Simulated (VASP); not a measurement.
CsI: single point with PBEsol

CsI:

```xyz
2
Lattice="4.5032 0.0000 0.0000 0.0000 4.5032 0.0000 0.0000 0.0000 4.5032" Properties=species:S:1:pos:R:3 pbc="T T T"
Cs   -0.0100   -0.0100   -0.0100
I     2.2516    2.2516    2.2516
```

This cell differs from its parent crystal: -0.01, -0.01] A.

| Quantity | Value |
| --- | --- |
| Program | VASP 6.6.1 |
| Task | single point |
| Functional | PBEsol |
| Potentials or basis | VASP PAW PBE potentials, release 64 (Cs_sv, I) |
| Cutoff | 500 eV |
| k mesh | 6 × 6 × 6 |
| Occupations | gaussian, width 0.01 eV |
| Spin | no spin polarisation |

```json
{"Pressure": "0.1 GPa", "Largest force": "0.015 eV/Å", "Band gap on the k mesh": "3.84 eV (least direct gap 3.92 eV)"}
```

Forces in eV/Å, atoms in the order of the input:
```
Cs   0.008  0.008  0.008
I   -0.008 -0.008 -0.008
```

Levels at points of the mesh, in eV from the valence-band top:
```tsv
k point	band 6	band 7	band 8	band 9	band 10	band 11
(0.00, 0.00, 0.00)	-0.08	-0.08	-0.08	3.84	4.01	4.01
(0.50, 0.00, 0.00)	-1.71	-0.28	-0.28	5.09	6.52	6.67
(0.50, 0.50, 0.00)	-0.90	-0.90	0.00	4.11	4.83	6.04
(0.50, 0.50, 0.50)	-1.45	-1.45	-1.45	7.19	7.19	7.19
```

Wall time 31 s on 1 thread of Intel(R) Xeon(R) Platinum 8259CL CPU @ 2.50GHz (Skylake/Cascade Lake), on a shared host, peak memory 0.22 GiB.

Caveat: the cell differs from its parent crystal (-0.01, -0.01] A); the PAW data sets were made with another functional, which shifts forces and pressure a little; spin-orbit coupling is left out, which moves the levels of the heavy elements. A k mesh can miss the band edges.
